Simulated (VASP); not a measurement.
Runs of VASP 6.6.1 on InAs. The structure is that of space group F-43m (No. 216), or close to it. The cells are those of the table. 

```csv
task,cell,k mesh,smearing,gap on the mesh (eV),pressure (GPa)
single point,"a = 4.268 Å, angles 60.0°, 2 atoms",6 × 6 × 6,gaussian 0.1 eV,none,-0.1
single point,"a = 4.057 Å, angles 60.0°, 2 atoms",10 × 10 × 10,gaussian 0.02 eV,0.41,12.8
relaxation of cell and atoms,"relaxed to 18.75 GPa from a = 3.991 Å, angles 60.0°, 2 atoms",10 × 10 × 10,gaussian 0.02 eV,(c),18.7
single point,"a = 4.261 Å, angles 60.0°, 2 atoms",10 × 10 × 10,gaussian 0.1 eV,none,0.1
single point,"a = 4.123 Å, angles 60.0°, 2 atoms",10 × 10 × 10,gaussian 0.02 eV,(b),7.8
single point,"a = 3.991 Å, angles 60.0°, 2 atoms",10 × 10 × 10,gaussian 0.02 eV,(a),19.1
single point,"a = 4.057 Å, angles 60.0°, 2 atoms",12 × 12 × 12,gaussian 0.1 eV,0.41,12.8
single point,"a = 4.198 Å, angles 60.0°, 2 atoms",10 × 10 × 10,gaussian 0.01 eV,none,3.2
```

Alike in all rows: level LDA; potentials or basis VASP PAW LDA potentials, release 64 (In_d, As); no spin polarisation; cutoff (eV) 500.

Problem. Estimate the missing entries.

Solution. (a) 0.66; (b) 0.17; (c) 0.64.

Caveats: semilocal functionals underestimate gaps, and a narrow one can read as zero; spin-orbit coupling is left out, which moves the levels of the heavy elements; the cell stands under pressure (at least some runs); the cell is relaxed towards a set pressure, so the run minimises the enthalpy, not the energy (at least some runs).

A k mesh can miss the band edges, and the runs leave out spin-orbit coupling on As, In.

A gap of «none» marks levels without a gap at the run's occupations.

Wall-clock times with 2 atoms in the input: LDA single point (7 runs), 9.2 to 70 s each; LDA cell relaxation, 56 s. They ran on one MPI rank of various AMD EPYC and Intel Xeon processors. Launch command: `mpirun -np 1 vasp_std > vasp.out`. The times give a sense of scale, and aren't a controlled comparison. The hosts were shared with other jobs, which can slow a run.
